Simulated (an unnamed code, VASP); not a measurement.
# Two plane-wave programs on BiAs

The input INCAR:

```
SYSTEM = BiAs
ALGO     = Normal         ! electronic algorithm
EDIFF    = 1E-6           ! SCF threshold, eV
EDIFFG   = -0.005         ! ionic threshold
ENCUT    = 600            ! plane-wave cutoff, eV
GGA      = PE             ! functional
IBRION   = 2              ! ionic algorithm
ISIF     = 3              ! what is computed and relaxed
ISMEAR   = -1             ! smearing method
LASPH    = .TRUE.         ! aspherical terms in the spheres
LCHARG   = .FALSE.        ! write CHGCAR
LREAL    = .FALSE.        ! projectors in reciprocal space
LWAVE    = .FALSE.        ! write WAVECAR
NELM     = 80             ! most SCF steps
NSW      = 100            ! ionic steps
PREC     = Accurate       ! precision mode
SIGMA    = 0.05           ! smearing width, eV
```

Contents of KPOINTS:

```
k-points
0
G
  13 13 13
  0 0 0
```

The input POSCAR:

```
BiAs
1.0
    3.2421526358      0.0000000000      0.0000000000
    0.0000000000      3.2421526358      0.0000000000
    0.0000000000      0.0000000000      3.2421526358
As Bi
1 1
Direct
    0.0000000000      0.0000000000      0.0000000000
    0.5000000000      0.5000000000      0.5000000000
```

Input for the unnamed code:

```yaml
crystal:
  lattice:
    - [3.2421526358, 0.0, 0.0]
    - [0.0, 3.2421526358, 0.0]
    - [0.0, 0.0, 3.2421526358]
  atoms:
    - { symbol: As, position: [0.0, 0.0, 0.0] }
    - { symbol: Bi, position: [0.5, 0.5, 0.5] }
kpoints:
  mp_grid: { grid: [13, 13, 13] }
scf:
  occupations: { method: fermi_dirac, width: 0.05 }
hamiltonian:
  xc: pbe
  pseudopotentials: { kind: paw }
output:
  forces: true
  stress: true
relax:
  f_tol: 0.005
  max_steps: 80
  cell: {}
```

Alike in both runs: task relaxation of cell and atoms; functional PBE; k mesh 13 × 13 × 13; occupations fermi-dirac, width 0.05 eV; no spin polarisation.

|  | VASP | unnamed code |
| --- | --- | --- |
| version | VASP 6.6.1 | unnamed code |
| potentials or method | VASP PAW PBE potentials, release 64 (As, Bi_d) | PAW with the unnamed code's default frozen-core files, scalar-relativistic |
| plane-wave cutoff (eV) | 600 | 420 |
| valence electrons in the cell | 20 | 30 |

The unnamed code gave:

| Quantity | Value |
| --- | --- |
| relaxed volume (Å³/atom) | 25.20 |
| relaxed cell length with the largest relative difference (Å) | 3.694 |

Problem. What did VASP give for the same quantities?

Solution. Relaxed volume (Å³/atom): 25.23; relaxed cell length with the largest relative difference (Å): 3.695.

VASP's potentials hold 20 valence electrons a cell and the unnamed code's 30, so a difference there can come from the potentials and not from the codes.

Neither program's run includes spin-orbit coupling. Noted on VASP's run: the volume moved by over 15 %.

How long it took:

|  | unnamed code | VASP |
| --- | --- | --- |
| wall time | 23 s | not given |
| run on | 1 thread | 1 core |
| processor | Intel Xeon Platinum 8488C (Sapphire Rapids) | Intel Xeon 6975P-C |
| launch command | `dft run input.yaml --threads 1 --pin off --max-ram 2048MiB --backend cpu --events-out ev --progress --plain --runs-dir out` | `mpirun -np 1 vasp_std > vasp.out` |

Each run was timed once on a host shared with other jobs, which can slow it. The unnamed code's time covers its whole relaxation, of 10 steps. The unnamed code was a development build.
